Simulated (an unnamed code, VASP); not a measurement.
One calculation of RbCl, two programs

File INCAR:

```
ALGO = Normal
EDIFF = 1E-6
ENCUT = 500
GGA = PE
GGA_COMPAT = F
ISIF = 2
ISMEAR = -5
LASPH = T
LCHARG = T
LELF = T
LREAL = F
LVHAR = T
LWAVE = F
NBANDS = 15
NELM = 120
PREC = Accurate
SIGMA = 0.1
```

Contents of KPOINTS:

```
k-points
0
Gamma
  7 7 7
```

Contents of POSCAR:

```
RbCl
1.0
    0.0000000000      3.3010590783      3.3010590783
    3.3010590783      0.0000000000      3.3010590783
    3.3010590783      3.3010590783      0.0000000000
Rb Cl
1 1
Direct
    0.0000000000      0.0000000000      0.0000000000
    0.5000000000      0.5000000000      0.5000000000
```

Input for the unnamed code:

```yaml
crystal:
  lattice:
    - [0.0, 3.3010590783, 3.3010590783]
    - [3.3010590783, 0.0, 3.3010590783]
    - [3.3010590783, 3.3010590783, 0.0]
  atoms:
    - { symbol: Rb, position: [0.0, 0.0, 0.0] }
    - { symbol: Cl, position: [0.5, 0.5, 0.5] }
kpoints:
  mp_grid: { grid: [7, 7, 7] }
scf:
  occupations: { method: tetrahedron }
hamiltonian:
  xc: pbe
  pseudopotentials: { kind: all_electron, lapw: { basis_error: 0.001 } }
output:
  forces: true
  stress: true
  eigenvalues: true
```

Alike in both runs: task single point; functional PBE; k mesh 7 × 7 × 7; occupations tetrahedron; no spin polarisation.

```csv
,VASP,unnamed code
version,VASP 6.6.1,unnamed code
potentials or method,"VASP PAW PBE potentials, release 64 (Rb_sv, Cl), cutoff 500 eV","all-electron LAPW, scalar-relativistic"
```

```tsv
	VASP	unnamed code	unnamed code less VASP
gap on the k mesh at the Fermi level (eV)	4.97	4.97	+0.003
pressure (GPa)	0.7	0.7	0.00
```

The unnamed code ran all-electron here, and VASP with PAW potentials. The unnamed code's warnings: band table not solved further, tetrahedron derivatives may miss energy slope.

Cost of the runs:

|  | unnamed code | VASP |
| --- | --- | --- |
| wall time | 4.1 s | not given |
| run on | 1 thread | 1 core |
| processor | Intel Xeon Platinum 8259CL (Skylake/Cascade Lake) | Intel Xeon 8259CL |
| launch command | `dft run input.yaml --threads 1 --pin off --max-ram 2048MiB --backend cpu --events-out ev --progress --plain --runs-dir out` | `mpirun -np 1 vasp_std > vasp.out` |

Each time is that of a single run on a shared host, so it is rough. A run may also have computed things that aren't shown. The unnamed code was a development build. These times show the scale of the cost.
